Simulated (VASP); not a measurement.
Input of a VASP 6.6.1 run:

File INCAR:

```
ALGO = Normal
EDIFF = 1E-6
EDIFFG = -0.02
ENCUT = 600
GGA = PE
IBRION = 2
ISIF = 3
ISMEAR = 0
LASPH = T
LCHARG = F
LREAL = F
LWAVE = F
NELM = 100
NSW = 70
PREC = Accurate
SIGMA = 0.02
```

File KPOINTS:

```
k-points
0
Gamma
  4 4 4
```

File POSCAR:

```
CsHS
1.0
   -4.1987177838      4.1987177838      4.6464661728
    4.1987177838     -4.1987177838      4.6464661728
    4.1987177838      4.1987177838     -4.6464661728
Cs H S
4 4 4
Direct
    0.2500000000      0.7500000000      0.5000000000
    0.2695425703      0.2695425703      0.0000000000
    0.7304574297      0.7304574297      0.0000000000
    0.7500000000      0.2500000000      0.5000000000
    0.0872068469      0.2388184893      0.3260253362
    0.2388184893      0.9127931531      0.1516116424
    0.7611815107      0.0872068469      0.8483883576
    0.9127931531      0.7611815107      0.6739746638
    0.2380906459      0.7501412251      0.9882318710
    0.2498587749      0.2380906459      0.4879494209
    0.7501412251      0.7619093541      0.5120505791
    0.7619093541      0.2498587749      0.0117681290
```

Potentials or basis: VASP PAW PBE potentials, release 64 (Cs_sv, H, S).

The run is started by

```bash
$ cat potpaw_PBE.64/Cs_sv/POTCAR potpaw_PBE.64/H/POTCAR potpaw_PBE.64/S/POTCAR > POTCAR
$ mpirun -np 1 vasp_std > vasp.out
```

Question: Predict the space group after relaxing (to 0.1 Å).

Answer: I4/m (No. 87).

Question: Estimate the band gap on the k mesh.

Answer: 3.46 eV.

Question: Predict the relaxed cell.

Answer: a = 7.539 Å, b = 7.539 Å, c = 7.539 Å, α = 112.33°, β = 112.33°, γ = 103.89°.

The path:
```csv
step,energy change (eV),largest force (eV/Å),pressure (GPa),volume (Å³)
1,0.0000,0.0910,-0.03,327.65
2,0.0006,0.1253,0.17,327.42
3,-0.0007,0.0068,0.05,327.56
```

Caveat: spin-orbit coupling is left out, which moves the levels of the heavy elements. A k mesh can miss the band edges.

Time and hardware: the PBE cell relaxation behind this (12 atoms in its input) took 4.3 min of wall time on one MPI rank of Intel Xeon 6975P-C (Granite Rapids). The host was shared with other jobs.
